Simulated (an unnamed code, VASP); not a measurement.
## Two plane-wave programs on GaP

INCAR

```
ALGO = Normal ; EDIFF = 1E-6
ENCUT = 520 ; GGA = PE
ISIF = 2 ; ISMEAR = 0
LASPH = T ; LCHARG = T
LELF = T ; LREAL = F
LVHAR = T ; LWAVE = F
NBANDS = 26 ; NELM = 100
PREC = Accurate ; SIGMA = 0.05
```

File KPOINTS:

```
k-points
0
Gamma
  9 9 9
```

File POSCAR:

```
GaP
1.0
    1.8212582730      1.0515039541      6.5390457033
   -1.8212582730      1.0515039541      6.5390457033
    0.0000000000     -2.1030079084      6.5390457033
Ga P
2 2
Direct
    0.4355841032      0.4355841032      0.4355841032
    0.5644158968      0.5644158968      0.5644158968
    0.0575077006      0.0575077006      0.0575077006
    0.9424922994      0.9424922994      0.9424922994
```

Input for the unnamed code:

```yaml
crystal:
  lattice:
    - [1.821258273, 1.0515039541, 6.5390457033]
    - [-1.821258273, 1.0515039541, 6.5390457033]
    - [0.0, -2.1030079084, 6.5390457033]
  atoms:
    - { symbol: Ga, position: [0.4355841032, 0.4355841032, 0.4355841032] }
    - { symbol: Ga, position: [0.5644158968, 0.5644158968, 0.5644158968] }
    - { symbol: P, position: [0.0575077006, 0.0575077006, 0.0575077006] }
    - { symbol: P, position: [0.9424922994, 0.9424922994, 0.9424922994] }
basis:
  ecutwfc: 420
kpoints:
  mp_grid: { grid: [9, 9, 9] }
hamiltonian:
  xc: pbe
  pseudopotentials: { kind: paw, paw: { folder: soft_1 } }
scf:
  occupations: { method: gaussian, width: 0.05 }
output:
  forces: true
  stress: true
  eigenvalues: true
```

Alike in both runs: task single point; functional PBE; k mesh 9 × 9 × 9; occupations gaussian, width 0.05 eV; no spin polarisation.

```csv
,VASP,unnamed code
version,VASP 6.6.1,unnamed code
potentials or method,"VASP PAW PBE potentials, release 64 (Ga_d, P)","scalar-relativistic, plane waves, PAW"
plane-wave cutoff (eV),520,420
valence electrons in the cell,36,36
```

|  | VASP | unnamed code | unnamed code less VASP |
| --- | --- | --- | --- |
| gap on the k mesh at the Fermi level (eV) | 0.47 | 0.47 | -0.005 |
| least direct gap on the mesh (eV) | 0.87 | 0.86 | -0.007 |
| pressure (GPa) | 10.4 | 10.5 | +0.13 |
| traceless stress, the component that is largest in VASP (GPa) | -11.49 | -11.46 | +0.024 |
| rms of the force components (eV/Å) | 0.494 | 0.491 | -0.0037 |

Atom by atom the forces differ by 0.011 eV/Å (rms over components).

How long it took:

|  | unnamed code | VASP |
| --- | --- | --- |
| wall time | 8.5 s | not given |
| run on | 1 thread | 1 core |
| processor | Intel Xeon Platinum 8259CL (Skylake/Cascade Lake) | AMD EPYC 9R45 (Zen 5) |
| launch command | `dft run input.yaml --threads 1 --pin off --max-ram 2048MiB --backend cpu --events-out ev --progress --plain --runs-dir out` | `mpirun -np 1 vasp_std > vasp.out` |

Each run was timed once on a shared host, so it is rough. A time includes anything else that the run computed. The unnamed code was a development build. These times show the scale of the cost.
